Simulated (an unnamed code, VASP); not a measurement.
TiSe: VASP beside the unnamed code

Contents of INCAR:

```
SYSTEM = TiSe
PREC     = Accurate       ! precision mode
ENCUT    = 500            ! plane-wave cutoff, eV
EDIFF    = 1E-6           ! SCF threshold, eV
ISMEAR   = 0              ! smearing method
SIGMA    = 0.05           ! smearing width, eV
LREAL    = .False.        ! projectors in reciprocal space
LASPH    = .True.         ! aspherical terms in the spheres
NELM     = 200            ! most SCF steps
ALGO     = Normal         ! electronic algorithm
ISIF     = 2              ! what is computed and relaxed
LWAVE    = .False.        ! write WAVECAR
LCHARG   = .True.         ! write CHGCAR
ISPIN    = 2              ! spin polarisation
MAGMOM   = 1.92 -0.04     ! initial moments
LORBIT   = 11             ! projections on sites
LMAXMIX  = 4              ! l up to which the mixer works
LDAU     = .True.         ! DFT+U
LDAUTYPE = 2            
LDAUL    = 2 -1           ! shell
LDAUU    = 7 0            ! U, eV
LDAUJ    = 0 0          
LDAUPRINT= 1            
GGA      = PE             ! functional
LELF     = .True.         ! ELF
LVHAR    = .True.       
NBANDS   = 20             ! bands
GGA_COMPAT= .False.
```

KPOINTS

```
regular mesh
0
Gamma
  6 6 6
  0 0 0
```

The input POSCAR:

```
TiSe
1.0
    3.4034008100      0.0000000000      0.0000000000
    0.0000000000      3.4034008100      0.0000000000
    0.0000000000      0.0000000000      3.4034008100
Ti Se
1 1
Direct
    0.0000000000      0.0000000000      0.0000000000
    0.5000000000      0.5000000000      0.5000000000
```

Input for the unnamed code:

```yaml
crystal:
  lattice:
    - [3.40340081, 0.0, 0.0]
    - [0.0, 3.40340081, 0.0]
    - [0.0, 0.0, 3.40340081]
  atoms:
    - { symbol: Ti, position: [0.0, 0.0, 0.0], spin: 2.0 }
    - { symbol: Se, position: [0.5, 0.5, 0.5] }
basis:
  ecutwfc: 420
  ecutrho_ratio: 4
kpoints:
  mp_grid: { grid: [6, 6, 6] }
hamiltonian:
  xc: pbe
  hubbard:
    sites:
      - { site: 0, l: d, u_eff: 7.0, starting_ns: [{ spin: up, occupation_matrix: s0up }, { spin: down, occupation_matrix: s0down }] }
    occupation_matrices:
      s0up:
        matrix:
          - [0.97, 0.0, 0.0, 0.0, 0.0]
          - [0.0, 0.02, 0.0, 0.0, 0.0]
          - [0.0, 0.0, 0.02, 0.0, 0.0]
          - [0.0, 0.0, 0.0, 0.97, 0.0]
          - [0.0, 0.0, 0.0, 0.0, 0.02]
      s0down:
        matrix:
          - [0.02, 0.0, 0.0, 0.0, 0.0]
          - [0.0, 0.02, 0.0, 0.0, 0.0]
          - [0.0, 0.0, 0.02, 0.0, 0.0]
          - [0.0, 0.0, 0.0, 0.02, 0.0]
          - [0.0, 0.0, 0.0, 0.0, 0.02]
    ns_hold: { iters: 10 }
scf:
  occupations: { method: gaussian, width: 0.05 }
  lower_state_search: "off"
  max_iter: 150
output:
  forces: true
  stress: true
  eigenvalues: true
  populations: true
  hubbard: { sites: [{ site: 0, l: d }] }
  write_density: true
  write_potential: true
  elf: true
  volumetric_format: npy
magnetization:
  spin_polarized: true
```

Alike in both runs: task single point; functional PBE; k mesh 6 × 6 × 6; occupations gaussian, width 0.05 eV; collinear spin; Hubbard terms Ti d U = 7.0 eV.

```csv
,VASP,unnamed code
version,VASP 6.6.1,unnamed code
potentials or method,"VASP PAW PBE potentials, release 64 (Ti_sv, Se), cutoff 500 eV","scalar-relativistic, plane waves, PAW"
valence electrons in the cell,18,28
```

```csv
,VASP,unnamed code,unnamed code less VASP
gap on the k mesh at the Fermi level (eV),0.14,0.53,+0.386
least direct gap on the mesh (eV),0.14,0.53,+0.386
pressure (GPa),6.5,9.2,+2.74
net moment per atom (μB),1.00,1.00,0.000
size of the moment on the site where the two differ most (μB),1.72,1.75,+0.026
```

Site moments also hang on the region over which each program counts them. The programs project onto different local orbitals, so the same U acts differently, and such runs can settle in different states. VASP's potentials hold 18 valence electrons a cell and the unnamed code's 28, so a difference there can come from the potentials and not from the codes.

Cost of the runs:

|  | VASP | unnamed code |
| --- | --- | --- |
| wall time | not given | 3 s |
| run on | 1 core | 2 threads |
| processor | Intel Xeon Platinum 8488C (Sapphire Rapids) | Arm Neoverse V2 |
| launch command | `mpirun -np 1 vasp_std > vasp.out` | `dft run input.yaml --threads 2 --pin off --max-ram 3072MiB --backend cpu --events-out ev --progress --plain --runs-dir out` |

Each run was timed once on a shared host, so it is rough. A run may also have computed things that aren't shown. The unnamed code was a development build.
